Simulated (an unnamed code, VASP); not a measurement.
# ZnO in VASP and in the unnamed code

INCAR

```
ALGO = Normal ; EDIFF = 1E-6
ENCUT = 1340 ; GGA = PE
GGA_COMPAT = False ; ISIF = 2
ISMEAR = -1 ; LASPH = True
LCHARG = True ; LELF = True
LREAL = False ; LVHAR = True
LWAVE = False ; NBANDS = 16
NELM = 120 ; PREC = Accurate
SIGMA = 0.02
```

KPOINTS

```
k-points
0
Gamma
  10 10 10
```

Contents of POSCAR:

```
ZnO
1.0
    0.0187771795      2.1337703963      2.1337703963
    2.1337703963      0.0187771795      2.1337703963
    2.1525475758      2.1525475758      0.0000000000
Zn O
1 1
Direct
    0.0000000000      0.0000000000      0.0000000000
    0.5000000000      0.5000000000      0.5000000000
```

Input for the unnamed code:

```yaml
crystal:
  lattice:
    - [0.0187771795, 2.1337703963, 2.1337703963]
    - [2.1337703963, 0.0187771795, 2.1337703963]
    - [2.1525475758, 2.1525475758, 0.0]
  atoms:
    - { symbol: Zn, position: [0.0, 0.0, 0.0] }
    - { symbol: O, position: [0.5, 0.5, 0.5] }
kpoints:
  mp_grid: { grid: [10, 10, 10] }
  band_path:
    path:
      - [0.0, 0.0, 0.0]
      - [0.5, 0.0, 0.5]
      - [0.625, 0.25, 0.625]
      - [0.375, 0.375, 0.75]
      - [0.5, 0.5, 0.5]
      - [0.5, 0.25, 0.75]
    npoints: 1
hamiltonian:
  xc: pbe
scf:
  occupations: { method: fermi_dirac, width: 0.02 }
  n_extra_bands: 4
output:
  forces: true
  stress: true
  eigenvalues: true
```

Change from the starting cell: shear_xy strain +1.8%.

Alike in both runs: task single point; functional PBE; k mesh 10 × 10 × 10; occupations fermi-dirac, width 0.02 eV; no spin polarisation.

```csv
,VASP,unnamed code
version,VASP 6.6.1,unnamed code
potentials or method,"VASP PAW PBE potentials, release 64 (Zn, O_h)","plane waves, PAW"
plane-wave cutoff (eV),1340,420
valence electrons in the cell,18,18
```

The unnamed code gave:

```
gap on the k mesh at the Fermi level (eV)                     : 0.94
pressure (GPa)                                                : 8.0
traceless stress, the component that is largest in VASP (GPa) : -1.48
```

Which values does VASP return?

gap on the k mesh at the Fermi level (eV): 0.91; pressure (GPa): 9.0; traceless stress, the component that is largest in VASP (GPa): -1.47.

The functional is the same, so the differences come from potentials, cutoffs and numerics.
